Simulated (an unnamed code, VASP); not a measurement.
**HfSiO4 in VASP and in the unnamed code**

Contents of INCAR:

```
SYSTEM = HfSiO4
  PREC = Accurate
  ENCUT = 520
  EDIFF = 1E-7
  ISMEAR = -1
  SIGMA = 0.05
  LREAL = .FALSE.
  LASPH = .TRUE.
  NELM = 120
  ALGO = Normal
  ISIF = 2
  LWAVE = .FALSE.
  LCHARG = .FALSE.
  GGA = PE
  IBRION = 2
  NSW = 60
  EDIFFG = -0.01
  GGA_COMPAT = .FALSE.
  NELMIN = 4
```

The input KPOINTS:

```
regular mesh
0
G
  5 5 5
  0 0 0
```

Contents of POSCAR:

```
HfSiO4
1.0
   -3.2862500000      3.2862500000      2.9219680000
    3.2862500000     -3.2862500000      2.9219680000
    3.2862500000      3.2862500000     -2.9219680000
Hf Si O
2 2 8
Direct
    0.0000000000      0.0000000000      0.0000000000
    0.7500000000      0.2500000000      0.5000000000
    0.5000000000      0.5000000000      0.0000000000
    0.2500000000      0.7500000000      0.5000000000
    0.6802000000      0.4957000000      0.8155000000
    0.2457000000      0.9302000000      0.3155000000
    0.6802000000      0.8647000000      0.1845000000
    0.6147000000      0.9302000000      0.6845000000
    0.0698000000      0.3853000000      0.3155000000
    0.5043000000      0.3198000000      0.1845000000
    0.0698000000      0.7543000000      0.6845000000
    0.1353000000      0.3198000000      0.8155000000
```

input.yaml

```yaml
crystal:
  lattice:
    - [-3.28625, 3.28625, 2.921968]
    - [3.28625, -3.28625, 2.921968]
    - [3.28625, 3.28625, -2.921968]
  atoms:
    - { symbol: Hf, position: [0.0, 0.0, 0.0] }
    - { symbol: Hf, position: [0.75, 0.25, 0.5] }
    - { symbol: Si, position: [0.5, 0.5, 0.0] }
    - { symbol: Si, position: [0.25, 0.75, 0.5] }
    - { symbol: O, position: [0.6802, 0.4957, 0.8155] }
    - { symbol: O, position: [0.2457, 0.9302, 0.3155] }
    - { symbol: O, position: [0.6802, 0.8647, 0.1845] }
    - { symbol: O, position: [0.6147, 0.9302, 0.6845] }
    - { symbol: O, position: [0.0698, 0.3853, 0.3155] }
    - { symbol: O, position: [0.5043, 0.3198, 0.1845] }
    - { symbol: O, position: [0.0698, 0.7543, 0.6845] }
    - { symbol: O, position: [0.1353, 0.3198, 0.8155] }
hamiltonian:
  xc: pbe
  pseudopotentials: { kind: paw }
kpoints:
  mp_grid: { grid: [5, 5, 5] }
scf:
  occupations: { method: fermi_dirac, width: 0.05 }
output:
  forces: true
  stress: true
  eigenvalues: true
relax:
  f_tol: 0.01
  max_steps: 40
```

Alike in both runs: task relaxation of the atoms; functional PBE; k mesh 5 × 5 × 5; occupations fermi-dirac, width 0.05 eV; no spin polarisation.

```csv
,VASP,unnamed code
version,VASP 6.6.1,unnamed code
potentials or method,"VASP PAW PBE potentials, release 64 (Hf_pv, Si, O)",unnamed-code PAW
plane-wave cutoff (eV),520,420
valence electrons in the cell,76,108
```

|  | VASP | unnamed code | unnamed code less VASP |
| --- | --- | --- | --- |
| gap on the k mesh at the Fermi level, each at its own relaxed structure (eV) | 5.54 | 5.57 | +0.037 |

VASP's potentials hold 76 valence electrons a cell and the unnamed code's 108, so a difference there can come from the potentials and not from the codes.

Spin-orbit coupling is off throughout. Noted on the unnamed code's run: odd divisions of the mesh miss points on the zone boundary, where band edges often lie, so the gap on the mesh can be too wide.

Time and hardware:

|  | VASP | unnamed code |
| --- | --- | --- |
| wall time | not given | 3.4 s |
| run on | 1 core | 4 threads |
| processor | AMD EPYC 7R13 (Zen 3) | AMD EPYC 9R45 (Zen 5) |
| launch command | `mpirun -np 1 vasp_std > vasp.out` | `dft run input.yaml --threads 4 --pin off --max-ram 11264MiB --backend cpu --events-out ev --progress --plain --runs-dir out` |

Each time is that of a single run on a shared host, so it is rough. The unnamed code's time covers its whole relaxation, of 4 steps. The unnamed code was a development build. These times show the scale of the cost.
